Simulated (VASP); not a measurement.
Ta3AsAu2O13:

```
Ta As Au O
1.0
     5.72385   -0.00745   -0.00403
     1.30279    6.25499    0.00561
     0.27574    1.30074    8.36754
Ta As Au O
3 1 2 13
Direct
  0.21713 0.30521 0.58431
  0.03325 0.11123 0.99855
  0.58248 0.62145 0.50482
  0.58707 0.89691 0.83049
  0.58004 0.09228 0.18613
  0.04485 0.82077 0.44682
  0.66201 0.69726 0.71088
  0.51632 0.13418 0.69625
  0.85098 0.88773 0.91932
  0.34466 0.87003 0.94651
  0.73015 0.29240 0.03095
  0.24622 0.21809 0.11075
  0.12900 0.09398 0.49104
  0.48032 0.38887 0.43499
  0.05966 0.26685 0.78594
  0.93330 0.53240 0.45645
  0.49975 0.85161 0.34971
  0.25256 0.62988 0.62473
  0.91878 0.95175 0.22636
```

- Program: VASP 6.6.1
- Task: relaxation of cell and atoms
- Functional: PBE
- Dispersion: D4
- Potentials or basis: VASP PAW PBE potentials, release 64 (Ta_pv, As, Au, O)
- Cutoff: 600 eV
- k mesh: 4 × 3 × 3
- Occupations: fermi-dirac, width 0.05 eV
- Spin: no spin polarisation

At the start: pressure -1.0 GPa; volume 15.77 Å³/atom.

Q: Where does the relaxation end?

A: Over 51 steps the energy falls by 3.4 meV/atom and the volume is 15.22 Å³/atom (-3.5 %); space group P1 (No. 1, to 0.1 Å) before and after.

Step by step:
```tsv
step	energy change (eV)	largest force (eV/Å)	pressure (GPa)	volume (Å³)
1	0.0000	0.3589	-1.01	299.62
3	-0.0175	0.2726	-0.02	296.86
5	-0.0285	0.4090	0.18	295.03
7	-0.0369	0.3255	-0.28	294.09
9	-0.0439	0.2106	0.02	292.46
11	-0.0484	0.1655	0.07	291.70
13	-0.0525	0.1623	-0.15	291.25
15	-0.0560	0.1080	0.12	290.47
17	-0.0578	0.1262	-0.06	290.42
19	-0.0593	0.1141	-0.06	290.19
21	-0.0608	0.0932	0.04	289.79
23	-0.0618	0.0763	0.02	289.68
25	-0.0623	0.0493	-0.02	289.67
27	-0.0627	0.0691	-0.03	289.59
29	-0.0631	0.0564	0.03	289.46
31	-0.0633	0.0400	-0.01	289.45
33	-0.0635	0.0305	0.00	289.38
35	-0.0637	0.0282	0.03	289.33
37	-0.0638	0.0249	-0.03	289.40
39	-0.0639	0.0274	-0.01	289.36
41	-0.0639	0.0243	0.01	289.32
43	-0.0640	0.0209	0.00	289.30
45	-0.0641	0.0256	0.00	289.27
47	-0.0641	0.0168	0.00	289.27
49	-0.0642	0.0143	0.01	289.25
51	-0.0642	0.0099	-0.01	289.25
```

Final structure:
```
Ta As Au O
1.0
     5.69651    0.04834    0.01148
     1.35719    6.16455   -0.04205
     0.30958    1.21378    8.24422
Ta As Au O
3 1 2 13
Direct
  0.22039 0.30470 0.58427
  0.02848 0.11712 0.00152
  0.58550 0.61639 0.50088
  0.59326 0.89189 0.83304
  0.57154 0.09919 0.18771
  0.04217 0.82071 0.44613
  0.66764 0.68426 0.71240
  0.52217 0.13032 0.69523
  0.86148 0.88357 0.91913
  0.34696 0.87108 0.95229
  0.71820 0.30359 0.03204
  0.23451 0.23182 0.11642
  0.12786 0.09203 0.49108
  0.48713 0.38012 0.42979
  0.05725 0.27163 0.78692
  0.93891 0.52986 0.44913
  0.49748 0.84970 0.34569
  0.25247 0.63008 0.62548
  0.91512 0.95482 0.22585
```

The PBE+D4 cell relaxation behind this (19 atoms in its input) took 76 min of wall time on 4 MPI ranks of Intel Xeon 6975P-C (Granite Rapids). Command: `mpirun -np 4 vasp_std > vasp.out`. The host was shared, so the time is rough.
